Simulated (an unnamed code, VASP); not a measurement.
Two plane-wave programs on BPd4

POSCAR

```
BPd4
1.0
    2.8459925321      0.0000000000      0.0000000000
    0.0000000000      4.2955224239      0.0000000000
    0.0000000000      0.0000000000      5.7630899148
B Pd
1 4
Direct
    0.5000000000      0.0000000000      0.8632270000
    0.5000000000      0.5000000000      0.8675610000
    0.0000000000      0.5000000000      0.3291640000
    0.0000000000      0.0000000000      0.6194700000
    0.5000000000      0.0000000000      0.1975780000
```

INCAR.step1

```
PREC = Accurate
ENCUT = 690
ISMEAR = 0
SIGMA = 0.1
LREAL = False
LASPH = True
NELM = 120
NBANDS = 46
GGA = PE
ALGO = Normal
EDIFF = 1E-5
LWAVE = True
LCHARG = False
GGA_COMPAT = False
```

File INCAR.step2:

```
PREC = Accurate
ENCUT = 690
EDIFF = 1E-6
ISMEAR = 0
SIGMA = 0.1
LREAL = False
LASPH = True
NELM = 120
ALGO = Normal
ISIF = 2
LWAVE = False
LCHARG = True
METAGGA = R2SCAN
LMIXTAU = True
LELF = True
LVHAR = True
NBANDS = 46
ISTART = 1
GGA_COMPAT = False
```

KPOINTS

```
Automatic mesh
0
Gamma
  6 4 4
```

Input for the unnamed code:

```yaml
crystal:
  lattice:
    - [2.8459925321, 0.0, 0.0]
    - [0.0, 4.2955224239, 0.0]
    - [0.0, 0.0, 5.7630899148]
  atoms:
    - { symbol: B, position: [0.5, 0.0, 0.863227] }
    - { symbol: Pd, position: [0.5, 0.5, 0.867561] }
    - { symbol: Pd, position: [0.0, 0.5, 0.329164] }
    - { symbol: Pd, position: [0.0, 0.0, 0.61947] }
    - { symbol: Pd, position: [0.5, 0.0, 0.197578] }
basis:
  ecutwfc: 500
kpoints:
  mp_grid: { grid: [6, 4, 4] }
  band_path: { path: [[0, 0, 0], [0.5, 0, 0], [0.5, 0.5, 0.5]], npoints: 8 }
hamiltonian:
  xc: r2scan
scf:
  occupations: { method: gaussian, width: 0.1 }
  max_iter: 96
output:
  forces: true
  stress: true
  eigenvalues: true
```

Alike in both runs: task single point; functional r2SCAN; k mesh 6 × 4 × 4; occupations gaussian, width 0.1 eV; no spin polarisation.

```csv
,VASP,unnamed code
version,VASP 6.6.1,unnamed code
potentials or method,"VASP PAW PBE potentials, release 64 (B, Pd_sv_GW)","scalar-relativistic, plane waves, PAW"
plane-wave cutoff (eV),690,500
valence electrons in the cell,75,75
```

The unnamed code gave:

- gap on the k mesh at the Fermi level (eV): none
- pressure (GPa): 3.2
- traceless stress, the component that is largest in VASP (GPa): -1.34
- rms of the force components (eV/Å): 0.092

Task: What did VASP give for the same quantities?

Result: gap on the k mesh at the Fermi level (eV): none; pressure (GPa): 3.3; traceless stress, the component that is largest in VASP (GPa): -1.35; rms of the force components (eV/Å): 0.090.

VASP's potentials were made for PBE, not for r2SCAN. Atom by atom the forces differ by 0.003 eV/Å (rms over components). A gap of «none» marks a metal or a gap that the smearing closes.

The k mesh is coarse, so the values compare programs but aren't converged.

Run times:

|  | unnamed code | VASP |
| --- | --- | --- |
| wall time | 16 s | not given |
| run on | 1 thread | 1 core |
| processor | not recorded | Intel Xeon Platinum 8259CL (Skylake/Cascade Lake) |
| launch command | `dft run input.yaml --threads 1 --pin off --max-ram 1331MiB --backend cpu --events-out ev --progress --plain --runs-dir out` | `mpirun -np 1 vasp_std > vasp.out` |

Each run was timed once on a shared host, so it is rough. A time includes anything else that the run computed. The unnamed code was a development build. These times show the scale of the cost.
